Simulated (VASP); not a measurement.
Wanted: the native input for a VASP 6.6.1 run.

- Task: relaxation of volume and atoms at fixed shape
- Functional: PBEsol
- Potentials or basis: VASP PAW PBE potentials, release 64 (Zn)
- Cutoff: 500 eV
- k mesh: 6 × 6 × 6
- Occupations: fermi-dirac, width 0.1 eV
- Spin: no spin polarisation
- Dipole correction: no
- Further INCAR settings: ALGO = Normal; EDIFF = 1e-07; IBRION = 2; EDIFFG = -0.02; NSW = 60; ISIF = 8

The structure of Zn lies in POSCAR:

```
Zn
1.0
    3.9400000000      0.0000000000      0.0000000000
    0.0000000000      3.9400000000      0.0000000000
    0.0000000000      0.0000000000      3.9400000000
Zn
4
Direct
    0.0000000000      0.0000000000      0.0000000000
    0.0000000000      0.5000000000      0.5000000000
    0.5000000000      0.0000000000      0.5000000000
    0.5000000000      0.5000000000      0.0000000000
```

This isn't the form of Zn at room conditions, which is hcp.

The input as run:

INCAR

```
SYSTEM = Zn
PREC = Accurate
ENCUT = 500
EDIFF = 1E-7
ISMEAR = -1
SIGMA = 0.1
LREAL = .False.
LASPH = .True.
NELM = 120
ALGO = Normal
ISIF = 8
LWAVE = .False.
LCHARG = .False.
GGA = PS
IBRION = 2
NSW = 60
EDIFFG = -0.02
GGA_COMPAT = .False.
NELMIN = 4
```

KPOINTS

```
regular mesh
0
Gamma
  6 6 6
  0 0 0
```

Potentials or basis: VASP PAW PBE potentials, release 64 (Zn).

Run with:

```sh
$ cat potpaw_PBE.64/Zn/POTCAR > POTCAR
$ mpirun -np 1 vasp_std > vasp.out
```

Results of the run:

```json
{"Relaxed volume": "14.21 Å³/atom", "Relaxed cell": "a = 3.845 Å, b = 3.845 Å, c = 3.845 Å, α = 90.00°, β = 90.00°, γ = 90.00°", "Space group after relaxing (to 0.1 Å)": "Fm-3m (No. 225)", "Energy gained by relaxing": "19.7 meV/atom", "Ionic steps": "2", "Pressure after relaxing": "-0.2 GPa"}
```

Caveat: the highest band is partly filled, so the run has too few bands; the PAW data sets were made with another functional, which shifts forces and pressure a little.

Wall time 40 s on 1 thread of Intel(R) Xeon(R) Processor (Emerald Rapids), on a shared host, peak memory 0.18 GiB.
